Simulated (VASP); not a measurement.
Here is a VASP 6.6.1 calculation.

Contents of INCAR:

```
  PREC = Accurate
  ENCUT = 520
  EDIFF = 1E-7
  ISMEAR = -1
  SIGMA = 0.05
  LREAL = Auto
  LASPH = True
  NELM = 100
  ALGO = Normal
  ISIF = 2
  LWAVE = False
  LCHARG = False
  GGA = PS
  ISYM = 0
  NBANDS = 166
```

File KPOINTS:

```
Automatic mesh
0
Gamma
  1 1 1
  0.25 0.25 0.25
```

POSCAR

```
AlN
1.0
    8.7554440000      0.0000000000      0.0000000000
    0.0000000000      8.7554440000      0.0000000000
    0.0000000000      0.0000000000      8.7554440000
Al N
32 32
Direct
    0.0000000000      0.0000000000      0.0000000000
    0.0000000000      0.0000000000      0.5000000000
    0.0000000000      0.5000000000      0.0000000000
    0.0000000000      0.5000000000      0.5000000000
    0.5000000000      0.0000000000      0.0000000000
    0.5000000000      0.0000000000      0.5000000000
    0.5000000000      0.5000000000      0.0000000000
    0.5000000000      0.5000000000      0.5000000000
    0.2500000000      0.2500000000      0.0000000000
    0.2500000000      0.2500000000      0.5000000000
    0.2500000000      0.7500000000      0.0000000000
    0.2500000000      0.7500000000      0.5000000000
    0.7500000000      0.2500000000      0.0000000000
    0.7500000000      0.2500000000      0.5000000000
    0.7500000000      0.7500000000      0.0000000000
    0.7500000000      0.7500000000      0.5000000000
    0.2500000000      0.0000000000      0.2500000000
    0.2500000000      0.0000000000      0.7500000000
    0.2500000000      0.5000000000      0.2500000000
    0.2500000000      0.5000000000      0.7500000000
    0.7500000000      0.0000000000      0.2500000000
    0.7500000000      0.0000000000      0.7500000000
    0.7500000000      0.5000000000      0.2500000000
    0.7500000000      0.5000000000      0.7500000000
    0.0000000000      0.2500000000      0.2500000000
    0.0000000000      0.2500000000      0.7500000000
    0.0000000000      0.7500000000      0.2500000000
    0.0000000000      0.7500000000      0.7500000000
    0.5000000000      0.2500000000      0.2500000000
    0.5000000000      0.2500000000      0.7500000000
    0.5000000000      0.7500000000      0.2500000000
    0.5000000000      0.7500000000      0.7500000000
    0.1250000000      0.1250000000      0.1250000000
    0.1250000000      0.1250000000      0.6250000000
    0.1250000000      0.6250000000      0.1250000000
    0.1250000000      0.6250000000      0.6250000000
    0.6250000000      0.1250000000      0.1250000000
    0.6250000000      0.1250000000      0.6250000000
    0.6250000000      0.6250000000      0.1250000000
    0.6250000000      0.6250000000      0.6250000000
    0.3750000000      0.3750000000      0.1250000000
    0.3750000000      0.3750000000      0.6250000000
    0.3750000000      0.8750000000      0.1250000000
    0.3750000000      0.8750000000      0.6250000000
    0.8750000000      0.3750000000      0.1250000000
    0.8750000000      0.3750000000      0.6250000000
    0.8750000000      0.8750000000      0.1250000000
    0.8750000000      0.8750000000      0.6250000000
    0.3750000000      0.1250000000      0.3750000000
    0.3750000000      0.1250000000      0.8750000000
    0.3750000000      0.6250000000      0.3750000000
    0.3750000000      0.6250000000      0.8750000000
    0.8750000000      0.1250000000      0.3750000000
    0.8750000000      0.1250000000      0.8750000000
    0.8750000000      0.6250000000      0.3750000000
    0.8750000000      0.6250000000      0.8750000000
    0.1250000000      0.3750000000      0.3750000000
    0.1250000000      0.3750000000      0.8750000000
    0.1250000000      0.8750000000      0.3750000000
    0.1250000000      0.8750000000      0.8750000000
    0.6250000000      0.3750000000      0.3750000000
    0.6250000000      0.3750000000      0.8750000000
    0.6250000000      0.8750000000      0.3750000000
    0.6250000000      0.8750000000      0.8750000000
```

Potentials or basis: VASP PAW PBE potentials, release 64 (Al, N).

The run is started by

```console
$ cat potpaw_PBE.64/Al/POTCAR potpaw_PBE.64/N/POTCAR > POTCAR
$ mpirun -np 1 vasp_std > vasp.out
```

**Question.** Predict the pressure.

**Answer.** 0.0 GPa.

**Question.** Estimate the band gap on the k mesh.

**Answer.** 4.11 eV.

Caveat: the PAW data sets were made with another functional, which shifts forces and pressure a little; a shifted mesh leaves out Γ, where band edges can lie. A k mesh can miss the band edges.

Timing: the PBEsol single point behind this (64 atoms in its input) needed 14 min (wall time) on one MPI rank of Intel Xeon Platinum 8488C (Sapphire Rapids). The host was shared with other jobs.
